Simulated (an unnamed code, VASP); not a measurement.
**Two plane-wave programs on CaMgPdC6N6**

The input INCAR:

```
SYSTEM = CaMgPdC6N6
PREC = Accurate
ENCUT = 520
EDIFF = 1E-6
ISMEAR = 0
SIGMA = 0.1
LREAL = Auto
LASPH = .True.
NELM = 100
ALGO = Normal
ISIF = 2
LWAVE = .False.
LCHARG = .False.
GGA = PE
NBANDS = 51
```

Contents of KPOINTS:

```
Automatic mesh
0
Gamma
  4 4 4
  0 0 0
```

File POSCAR:

```
CaMgPdC6N6
1.0
    0.0000000000      5.3180000000      5.3180000000
    5.3180000000      0.0000000000      5.3180000000
    5.3180000000      5.3180000000      0.0000000000
Ca Mg Pd C N
1 1 1 6 6
Direct
    0.5000000000      0.5000000000      0.5000000000
    0.7500000000      0.7500000000      0.7500000000
    0.0000000000      0.0000000000      0.0000000000
    0.8177886400      0.1822113600      0.1822113600
    0.1822113600      0.1822113600      0.8177886400
    0.8177886400      0.1822113600      0.8177886400
    0.1822113600      0.8177886400      0.8177886400
    0.8177886400      0.8177886400      0.1822113600
    0.1822113600      0.8177886400      0.1822113600
    0.7077848800      0.2922151200      0.2922151200
    0.2922151200      0.2922151200      0.7077848800
    0.7077848800      0.2922151200      0.7077848800
    0.2922151200      0.7077848800      0.7077848800
    0.7077848800      0.7077848800      0.2922151200
    0.2922151200      0.7077848800      0.2922151200
```

Input for the unnamed code:

```yaml
crystal:
  lattice:
    - [0.0, 5.318, 5.318]
    - [5.318, 0.0, 5.318]
    - [5.318, 5.318, 0.0]
  atoms:
    - { symbol: Ca, position: [0.5, 0.5, 0.5] }
    - { symbol: Mg, position: [0.75, 0.75, 0.75] }
    - { symbol: Pd, position: [0.0, 0.0, 0.0] }
    - { symbol: C, position: [0.81778864, 0.18221136, 0.18221136] }
    - { symbol: C, position: [0.18221136, 0.18221136, 0.81778864] }
    - { symbol: C, position: [0.81778864, 0.18221136, 0.81778864] }
    - { symbol: C, position: [0.18221136, 0.81778864, 0.81778864] }
    - { symbol: C, position: [0.81778864, 0.81778864, 0.18221136] }
    - { symbol: C, position: [0.18221136, 0.81778864, 0.18221136] }
    - { symbol: "N", position: [0.70778488, 0.29221512, 0.29221512] }
    - { symbol: "N", position: [0.29221512, 0.29221512, 0.70778488] }
    - { symbol: "N", position: [0.70778488, 0.29221512, 0.70778488] }
    - { symbol: "N", position: [0.29221512, 0.70778488, 0.70778488] }
    - { symbol: "N", position: [0.70778488, 0.70778488, 0.29221512] }
    - { symbol: "N", position: [0.29221512, 0.70778488, 0.29221512] }
basis:
  ecutwfc: 420
kpoints:
  mp_grid: { grid: [4, 4, 4] }
hamiltonian:
  xc: pbe
scf:
  occupations: { method: gaussian, width: 0.1 }
  lower_state_search: "off"
output:
  forces: true
  stress: true
  eigenvalues: true
```

Alike in both runs: task single point; functional PBE; k mesh 4 × 4 × 4; occupations gaussian, width 0.1 eV; no spin polarisation.

```csv
,VASP,unnamed code
version,VASP 6.6.1,unnamed code
potentials or method,"VASP PAW PBE potentials, release 64 (Ca_sv, Mg, Pd, C, N)","scalar-relativistic, plane waves, PAW"
plane-wave cutoff (eV),520,420
valence electrons in the cell,76,92
```

The unnamed code gave:

```
gap on the k mesh at the Fermi level (eV) : 0.42
least direct gap on the mesh (eV)         : 0.43
pressure (GPa)                            : 7.4
rms of the force components (eV/Å)        : 1.322
```

Task: Which values does VASP return?

Result: gap on the k mesh at the Fermi level (eV): 0.40; least direct gap on the mesh (eV): 0.41; pressure (GPa): 7.8; rms of the force components (eV/Å): 1.123.

Atom by atom the forces differ by 0.205 eV/Å (rms over components). VASP's potentials hold 76 valence electrons a cell and the unnamed code's 92, so a difference there can come from the potentials and not from the codes.

Noted on VASP's run: the standard files for N, O and F lose accuracy on very short bonds.

Run times:

- unnamed code: 9.3 s of wall time on 1 thread of an Intel Xeon at 2.8 GHz (Skylake/Cascade Lake), started by `dft run input.yaml --threads 1 --pin off --max-ram 2560MiB --backend cpu --events-out ev --progress --plain --runs-dir out`.

Each run was timed once on a shared host, so it is rough. A time includes anything else that the run computed. The unnamed code was a development build.
